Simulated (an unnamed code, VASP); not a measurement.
## Al9H: VASP beside the unnamed code

```xyz
20
Lattice="5.7071 0.0000 0.0000 -1.4268 9.7015 0.0000 0.0000 0.0000 22.7904" Properties=species:S:1:pos:R:3 pbc="T T T"
Al    1.4268    0.6295    4.0000
Al    4.2803    0.6295    4.0000
Al    1.4268    3.3172    4.9957
Al    4.2803    3.3172    4.9957
Al    0.0000    5.7950    5.1949
Al    2.8535    5.7950    5.1949
Al    1.4268    8.2728    5.3940
Al    4.2803    8.2728    5.3940
Al    0.0003    1.2390    6.4001
Al    2.8538    1.2390    6.4001
Al   -0.0072    3.9216    7.5233
Al    2.8463    3.9216    7.5233
Al    1.4238    6.3997    7.6799
Al    4.2774    6.3997    7.6799
Al   -0.0083    8.8388    7.8610
Al    2.8452    8.8388    7.8610
Al    1.4319    1.7599    8.7904
Al    4.2854    1.7599    8.7904
H     2.9210    3.6650   10.8404
H     2.7873    4.5742   10.8404
```

Alike in both runs: task single point; functional PBE; k mesh 5 × 3 × 1; occupations gaussian, width 0.1 eV; no spin polarisation.

```csv
,VASP,unnamed code
version,VASP 6.6.1,unnamed code
potentials or method,"VASP PAW PBE potentials, release 64 (Al, H)","scalar-relativistic, plane waves, PAW"
plane-wave cutoff (eV),520,420
valence electrons in the cell,56,56
```

```csv
,VASP,unnamed code,unnamed code less VASP
gap on the k mesh at the Fermi level (eV),none,none,-
rms of the force components (eV/Å),0.613,0.613,0.0000
```

Atom by atom the forces differ by 0.001 eV/Å (rms over components). A gap of «none» marks a metal or a gap that the smearing closes. The functional is the same, so the differences come from potentials, cutoffs and numerics. The unnamed code's warnings: xc potential rough in thin density.

Time and hardware:

- unnamed code: 82 s of wall time on 1 thread of an Arm Neoverse V1, started by `dft run input.yaml --threads 1 --pin off --max-ram 3072MiB --backend cpu --events-out ev --progress --plain --runs-dir out`.

Each time is that of a single run on a host shared with other jobs, which can slow it. A run may also have computed things that aren't shown. The unnamed code was a development build.
